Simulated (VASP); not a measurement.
Set up this calculation in VASP 6.6.1, as the native input.

* Task: single point
* Functional: PBE
* Dispersion: D3(BJ)
* Potentials or basis: VASP PAW PBE potentials, release 64 (W_sv, S)
* Cutoff: 400 eV
* k mesh: 9 × 9 × 1
* Occupations: gaussian, width 0.05 eV
* Spin: no spin polarisation
* Dipole correction: yes
* Further INCAR settings: ALGO = Normal; EDIFF = 1e-06; NBANDS = 35; NELMDL = -8

The structure of WS2 lies in POSCAR:

```
WS2
1.0
    3.1595945778      0.0000000000      0.0000000000
   -1.5797972889      2.7362891701      0.0000000000
    0.0000000000      0.0000000000     23.8037625957
W S
2 4
Direct
    0.0000000000      0.0000000000      0.2552512707
    0.0000000000      0.0000000000      0.5111722106
    0.3333333333      0.6666666667      0.3214567977
    0.3333333333      0.6666666667      0.1890457436
    0.3333333333      0.6666666667      0.5773777377
    0.3333333333      0.6666666667      0.4449666835
```

These files were run (other wordings do the same):

INCAR

```
PREC = Accurate
ENCUT = 400
EDIFF = 1E-6
ISMEAR = 0
SIGMA = 0.05
LREAL = F
LASPH = T
NELM = 120
ALGO = Normal
ISIF = 2
LWAVE = F
LCHARG = F
LDIPOL = T
IDIPOL = 3
DIPOL = 0.5 0.5 0.383
GGA = PE
IVDW = 12
NBANDS = 35
GGA_COMPAT = F
NELMDL = -8
```

KPOINTS

```
regular mesh
0
Gamma
  9 9 1
```

Potentials or basis: VASP PAW PBE potentials, release 64 (W_sv, S).

Launch:

```console
$ cat potpaw_PBE.64/W_sv/POTCAR potpaw_PBE.64/S/POTCAR > POTCAR
$ mpirun -np 1 vasp_std > vasp.out
```

It gave:

- Largest force: 0.661 eV/Å
- Band gap on the k mesh: 1.22 eV, indirect (least direct gap 1.87 eV)
- Dispersion energy per atom: -0.369 eV

Caveat: spin-orbit coupling is left out, which moves the levels of the heavy elements.

Wall time 50 s on 1 thread of Intel(R) Xeon(R) Platinum 8559C (Emerald Rapids), on a shared host, peak memory 0.31 GiB.
